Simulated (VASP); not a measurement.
# B27P26Se (a cell with a defect) in VASP: electric field gradients with PBE

Aim: the electric field gradients of B27P26Se (a cell with a defect) with PBE.

Program: VASP 6.6.1. These are calculated values, not measurements. Logs are shortened: lines on timing, memory, paths and dates and some standing lists are left out, and cuts for length are marked.

## (1) The cell of the first run

The cell holds a defect, 54 atoms: a = 9.614 Å, b = 9.614 Å, c = 9.614 Å, α = 60.00°, β = 60.00°, γ = 60.00°.

## (2) Electric field gradients, PBE

File INCAR:

```
PREC = Accurate ; ENCUT = 520
EDIFF = 1E-8 ; ISMEAR = -1
SIGMA = 0.01 ; LREAL = Auto
LASPH = T ; NELM = 60
ALGO = Normal ; ISIF = 2
LWAVE = F ; LCHARG = F
GGA = PE ; LEFG = T
NELECT = 216.0 ; NBANDS = 142
```

File KPOINTS:

```
regular mesh
0
Gamma
  3 3 3
```

File POSCAR:

```
B27P26Se
1.0
    0.0000000000      6.7982171535      6.7982171535
    6.7982171535      0.0000000000      6.7982171535
    6.7982171535      6.7982171535      0.0000000000
B Se P
27 1 26
Direct
    0.0000000000      0.0000000000      0.0000000000
    0.0000000000      0.0000000000      0.3333333333
    0.0000000000      0.0000000000      0.6666666667
    0.0000000000      0.3333333333      0.0000000000
    0.0000000000      0.3333333333      0.3333333333
    0.0000000000      0.3333333333      0.6666666667
    0.0000000000      0.6666666667      0.0000000000
    0.0000000000      0.6666666667      0.3333333333
    0.0000000000      0.6666666667      0.6666666667
    0.3333333333      0.0000000000      0.0000000000
    0.3333333333      0.0000000000      0.3333333333
    0.3333333333      0.0000000000      0.6666666667
    0.3333333333      0.3333333333      0.0000000000
    0.3333333333      0.3333333333      0.3333333333
    0.3333333333      0.3333333333      0.6666666667
    0.3333333333      0.6666666667      0.0000000000
    0.3333333333      0.6666666667      0.3333333333
    0.3333333333      0.6666666667      0.6666666667
    0.6666666667      0.0000000000      0.0000000000
    0.6666666667      0.0000000000      0.3333333333
    0.6666666667      0.0000000000      0.6666666667
    0.6666666667      0.3333333333      0.0000000000
    0.6666666667      0.3333333333      0.3333333333
    0.6666666667      0.3333333333      0.6666666667
    0.6666666667      0.6666666667      0.0000000000
    0.6666666667      0.6666666667      0.3333333333
    0.6666666667      0.6666666667      0.6666666667
    0.2500000000      0.2500000000      0.2500000000
    0.2500000000      0.2500000000      0.5833333333
    0.2500000000      0.2500000000      0.9166666667
    0.2500000000      0.5833333333      0.2500000000
    0.2500000000      0.5833333333      0.5833333333
    0.2500000000      0.5833333333      0.9166666667
    0.2500000000      0.9166666667      0.2500000000
    0.2500000000      0.9166666667      0.5833333333
    0.2500000000      0.9166666667      0.9166666667
    0.5833333333      0.2500000000      0.2500000000
    0.5833333333      0.2500000000      0.5833333333
    0.5833333333      0.2500000000      0.9166666667
    0.5833333333      0.5833333333      0.2500000000
    0.5833333333      0.5833333333      0.5833333333
    0.5833333333      0.5833333333      0.9166666667
    0.5833333333      0.9166666667      0.2500000000
    0.5833333333      0.9166666667      0.5833333333
    0.5833333333      0.9166666667      0.9166666667
    0.9166666667      0.2500000000      0.2500000000
    0.9166666667      0.2500000000      0.5833333333
    0.9166666667      0.2500000000      0.9166666667
    0.9166666667      0.5833333333      0.2500000000
    0.9166666667      0.5833333333      0.5833333333
    0.9166666667      0.5833333333      0.9166666667
    0.9166666667      0.9166666667      0.2500000000
    0.9166666667      0.9166666667      0.5833333333
    0.9166666667      0.9166666667      0.9166666667
```

Potentials or basis: VASP PAW PBE potentials, release 64 (B, Se, P).

The run is started by

```sh
$ cat potpaw_PBE.64/B/POTCAR potpaw_PBE.64/Se/POTCAR potpaw_PBE.64/P/POTCAR > POTCAR
$ mpirun -np 1 vasp_std > vasp.out
```

OUTCAR:

```text
PREC = Accurate
   ENCUT = 520
   EDIFF = 1E-8
   ISMEAR = -1
   LREAL = Auto
   LASPH = T
   NELM = 60
   ISIF = 2
   GGA = PE
   NELECT = 216.0

 ion  position               nearest neighbor table
   1  0.000  0.000  0.000-  54 1.96  48 1.96  52 1.96  36 1.96
   2  0.000  0.000  0.333-  52 1.96  46 1.96  34 1.96  53 1.96
   3  0.000  0.000  0.667-  35 1.96  47 1.96  53 1.96  54 1.96
   4  0.000  0.333  0.000-  48 1.96  46 1.96  30 1.96  51 1.96
   5  0.000  0.333  0.333-  46 1.96  28 1.96  47 1.96  49 1.96
   6  0.000  0.333  0.667-  29 1.96  47 1.96  48 1.96  50 1.96
[... 46 lines left out ...]
  53  0.917  0.917  0.583-   2 1.96   3 1.96   9 1.96  21 1.96
  54  0.917  0.917  0.917-   1 1.96   3 1.96   7 1.96  19 1.96

  LATTYP: Found a face centered cubic cell.
 ALAT       =    13.5964343070

  Lattice vectors:

 A1 = (   0.0000000000,   6.7982171535,   6.7982171535)
 A2 = (   6.7982171535,   0.0000000000,   6.7982171535)
 A3 = (   6.7982171535,   6.7982171535,   0.0000000000)

Analysis of symmetry for initial positions (statically):
=====================================================================
 Subroutine PRICEL returns:
 Original cell was already a primitive cell.

 Routine SETGRP: Setting up the symmetry group for a
 face centered cubic supercell.

 Subroutine GETGRP returns: Found 24 space group operations
 (whereof 24 operations were pure point group operations)
 out of a pool of 48 trial point group operations.

The static configuration has the point symmetry T_d .

Analysis of symmetry for dynamics (positions and initial velocities):
=====================================================================
 Subroutine PRICEL returns:
 Original cell was already a primitive cell.

 Routine SETGRP: Setting up the symmetry group for a
 face centered cubic supercell.

 Subroutine GETGRP returns: Found 24 space group operations
 (whereof 24 operations were pure point group operations)
 out of a pool of 48 trial point group operations.

The dynamic configuration has the point symmetry T_d .

[... 725 lines left out ...]
    120      10.7980      0.00000
 [bands above 120 left out]

------------------------ aborting loop because EDIFF is reached ----------------------------------------

  FORCE on cell =-STRESS in cart. coord.  units (eV):
  Direction    XX          YY          ZZ          XY          YZ          ZX
  --------------------------------------------------------------------------------------
  -------------------------------------------------------------------------------------
  Total       -0.5268422     -0.5268422     -0.5268422      0.0000000     -0.0000000     -0.0000000
  in kB       -1.3433093     -1.3433093     -1.3433093      0.0000000     -0.0000000     -0.0000000
  external PRESSURE =      -1.3433093 kB  Pullay stress =       0.0000000 kB

 VOLUME and BASIS-vectors are now :
 -----------------------------------------------------------------------------
  energy-cutoff  :      520.00
  volume of cell :      628.37
      direct lattice vectors                 reciprocal lattice vectors
     0.000000000  6.798217154  6.798217154    -0.073548695  0.073548695  0.073548695
     6.798217154  0.000000000  6.798217154     0.073548695 -0.073548695  0.073548695
     6.798217154  6.798217154  0.000000000     0.073548695  0.073548695 -0.073548695

 POSITION                                       TOTAL-FORCE (eV/Angst)
 -----------------------------------------------------------------------------------
      0.00000      0.00000      0.00000         0.000000      0.000000      0.000000
      2.26607      2.26607      0.00000         0.062340      0.062340     -0.020527
      4.53214      4.53214      0.00000        -0.062340     -0.062340     -0.020527
      2.26607      0.00000      2.26607         0.062340     -0.020527      0.062340
      4.53214      2.26607      2.26607         1.062766     -1.062766     -1.062766
      6.79822      4.53214      2.26607         0.020527     -0.062340      0.062340
[... 46 lines left out ...]
     10.19733     10.19733     12.46340         0.000000      0.000000     -0.047729
     12.46340     12.46340     12.46340         0.057061      0.057061      0.057061
 -----------------------------------------------------------------------------------
    total drift:                               -0.000002     -0.000002     -0.000003

  FREE ENERGIE OF THE ION-ELECTRON SYSTEM (eV)
  ---------------------------------------------------
  free  energy   TOTEN  =      -353.2030273196 eV

  energy  without entropy=     -353.2030273196  energy(sigma->0) =     -353.20302732

 Electric field gradients (V/A^2)
---------------------------------------------------------------------
 ion       V_xx      V_yy      V_zz      V_xy      V_xz      V_yz
---------------------------------------------------------------------
   1       0.000     0.000    -0.000     0.000     0.000     0.000
   2      -0.059    -0.059     0.119    -0.595     0.129     0.129
   3      -0.059    -0.059     0.119    -0.595    -0.129    -0.129
   4      -0.059     0.119    -0.059     0.129    -0.595     0.129
   5      -0.000     0.000     0.000    -5.834    -5.834     5.834
   6       0.119    -0.059    -0.059     0.129    -0.129     0.595
[... 46 lines left out ...]
  53      -0.093    -0.093     0.186     1.635    -0.000    -0.000
  54       0.000     0.000    -0.000    -1.244    -1.244    -1.244
---------------------------------------------------------------------

 Electric field gradients after diagonalization (V/A^2)
 (convention: |V_zz| > |V_xx| > |V_yy|)
----------------------------------------------------------------------
 ion       V_xx      V_yy      V_zz     asymmetry (V_yy - V_xx)/ V_zz
----------------------------------------------------------------------
   1      -0.000    -0.000     0.000       0.000
   2       0.536     0.159    -0.695       0.541
   3       0.536     0.159    -0.695       0.541
   4       0.536     0.159    -0.695       0.541
   5      -5.834    -5.834    11.668       0.000
   6       0.536     0.159    -0.695       0.541
[... 46 lines left out ...]
  53       1.542     0.186    -1.728       0.785
  54       1.244     1.244    -2.488       0.000
----------------------------------------------------------------------

           NMR quadrupolar parameters

 Cq : quadrupolar parameter    Cq=e*Q*V_zz/h
 eta: asymmetry parameters     (V_yy - V_xx)/ V_zz
 Q  : nuclear electric quadrupole moment in mb (millibarn)
----------------------------------------------------------------------
 ion       Cq(MHz)       eta       Q (mb)
----------------------------------------------------------------------
   1       0.000       0.000       1.000
   2      -0.002       0.541       1.000
   3      -0.002       0.541       1.000
   4      -0.002       0.541       1.000
   5       0.028       0.000       1.000
   6      -0.002       0.541       1.000
[... 46 lines left out ...]
  53      -0.004       0.785       1.000
  54      -0.006       0.000       1.000
----------------------------------------------------------------------
```

Run time: 32 min. Hardware: 1 thread of Intel Xeon 8259CL, shared host; peak memory 0.87 GiB.

What came out:

```
Free energy                             : -353.2030 eV
Largest force                           : 1.841 eV/Å
Largest electric field gradient by atom : B -0.0, -0.7, +11.7, +0.1, +1.2 (each value once); Se -0.0; P +11.8, -2.4, -2.5, -1.7 (each value once) V/Å²
```

Forces in eV/Å, atoms in the order of the input:
```
B    0.000  0.000  0.000
B    0.062  0.062 -0.021
B   -0.062 -0.062 -0.021
B    0.062 -0.021  0.062
B    1.063 -1.063 -1.063
B    0.021 -0.062  0.062
B   -0.062 -0.021 -0.062
B    0.021  0.062 -0.062
B   -0.012  0.012  0.012
B   -0.021  0.062  0.062
B   -1.063  1.063 -1.063
B   -0.062  0.021  0.062
B   -1.063 -1.063  1.063
B    1.063  1.063  1.063
B    0.000  0.000  0.260
B   -0.062  0.062  0.021
B    0.000  0.260  0.000
B   -0.260  0.000  0.000
B   -0.021 -0.062 -0.062
B    0.062  0.021 -0.062
B    0.012 -0.012  0.012
B    0.062 -0.062  0.021
B    0.260  0.000  0.000
B    0.000 -0.260  0.000
B    0.012  0.012 -0.012
B    0.000  0.000 -0.260
B   -0.012 -0.012 -0.012
Se   0.000  0.000  0.000
P    0.101  0.101 -0.286
P   -0.101 -0.101 -0.286
P    0.101 -0.286  0.101
P    0.049 -0.049 -0.049
P    0.286 -0.101  0.101
P   -0.101 -0.286 -0.101
P    0.286  0.101 -0.101
P    0.057 -0.057 -0.057
P   -0.286  0.101  0.101
P   -0.049  0.049 -0.049
P   -0.101  0.286  0.101
P   -0.049 -0.049  0.049
P    0.049  0.049  0.049
P    0.000  0.000  0.048
P   -0.101  0.101  0.286
P    0.000  0.048  0.000
P   -0.048  0.000  0.000
P   -0.286 -0.101 -0.101
P    0.101  0.286 -0.101
P   -0.057  0.057 -0.057
P    0.101 -0.101  0.286
P    0.048  0.000  0.000
P    0.000 -0.048  0.000
P   -0.057 -0.057  0.057
P    0.000  0.000 -0.048
P    0.057  0.057  0.057
```

Levels at points of the mesh, in eV from the Fermi level:
| k point | band 106 | band 107 | band 108 | band 109 | band 110 | band 111 |
| --- | --- | --- | --- | --- | --- | --- |
| (0.00, 0.00, 0.00) | -0.29 | -0.29 | -0.29 | 0.92 | 1.03 | 1.03 |

Electric field gradients, principal values (V/Å²):
| atom | least | middle | greatest (by size) |
| --- | --- | --- | --- |
| 1 B | 0.000 | 0.000 | 0.000 |
| 2 B | 0.159 | 0.536 | -0.695 |
| 3 B | 0.159 | 0.536 | -0.695 |
| 4 B | 0.159 | 0.536 | -0.695 |
| 5 B | -5.834 | -5.834 | 11.668 |
| 6 B | 0.159 | 0.536 | -0.695 |
| 7 B | 0.159 | 0.536 | -0.695 |
| 8 B | 0.159 | 0.536 | -0.695 |
| 9 B | -0.055 | -0.055 | 0.110 |
| 10 B | 0.159 | 0.536 | -0.695 |
| 11 B | -5.834 | -5.834 | 11.668 |
| 12 B | 0.159 | 0.536 | -0.695 |
| 13 B | -5.834 | -5.834 | 11.668 |
| 14 B | -5.834 | -5.834 | 11.668 |
| 15 B | -0.050 | -1.195 | 1.246 |
| 16 B | 0.159 | 0.536 | -0.695 |
| 17 B | -0.050 | -1.195 | 1.246 |
| 18 B | -0.050 | -1.195 | 1.245 |
| 19 B | 0.159 | 0.536 | -0.695 |
| 20 B | 0.159 | 0.536 | -0.695 |
| 21 B | -0.055 | -0.055 | 0.110 |
| 22 B | 0.159 | 0.536 | -0.695 |
| 23 B | -0.050 | -1.195 | 1.246 |
| 24 B | -0.050 | -1.195 | 1.245 |
| 25 B | -0.055 | -0.055 | 0.110 |
| 26 B | -0.050 | -1.195 | 1.245 |
| 27 B | -0.055 | -0.055 | 0.110 |
| 28 Se | 0.000 | 0.000 | 0.000 |
| 29 P | -5.355 | -6.418 | 11.772 |
| 30 P | -5.354 | -6.418 | 11.772 |
| 31 P | -5.355 | -6.418 | 11.772 |
| 32 P | 1.214 | 1.214 | -2.428 |
| 33 P | -5.354 | -6.418 | 11.772 |
| 34 P | -5.354 | -6.418 | 11.772 |
| 35 P | -5.354 | -6.418 | 11.772 |
| 36 P | 1.244 | 1.244 | -2.488 |
| 37 P | -5.355 | -6.418 | 11.772 |
| 38 P | 1.214 | 1.214 | -2.428 |
| 39 P | -5.354 | -6.418 | 11.772 |
| 40 P | 1.214 | 1.214 | -2.428 |
| 41 P | 1.214 | 1.214 | -2.428 |
| 42 P | 0.186 | 1.542 | -1.728 |
| 43 P | -5.354 | -6.418 | 11.772 |
| 44 P | 0.186 | 1.542 | -1.728 |
| 45 P | 0.186 | 1.542 | -1.728 |
| 46 P | -5.354 | -6.418 | 11.772 |
| 47 P | -5.354 | -6.418 | 11.772 |
| 48 P | 1.244 | 1.244 | -2.488 |
| 49 P | -5.354 | -6.418 | 11.772 |
| 50 P | 0.186 | 1.542 | -1.728 |
| 51 P | 0.186 | 1.542 | -1.728 |
| 52 P | 1.244 | 1.244 | -2.488 |
| 53 P | 0.186 | 1.542 | -1.728 |
| 54 P | 1.244 | 1.244 | -2.488 |

Caveat: the cell carries a net charge on a neutralising background, which shifts energy and pressure; the cell is charged against a uniform background, so pressure and absolute levels hang on convention; without QUAD_EFG the Cq values of the log hold for a quadrupole moment of 1 mb, not for the nuclei.
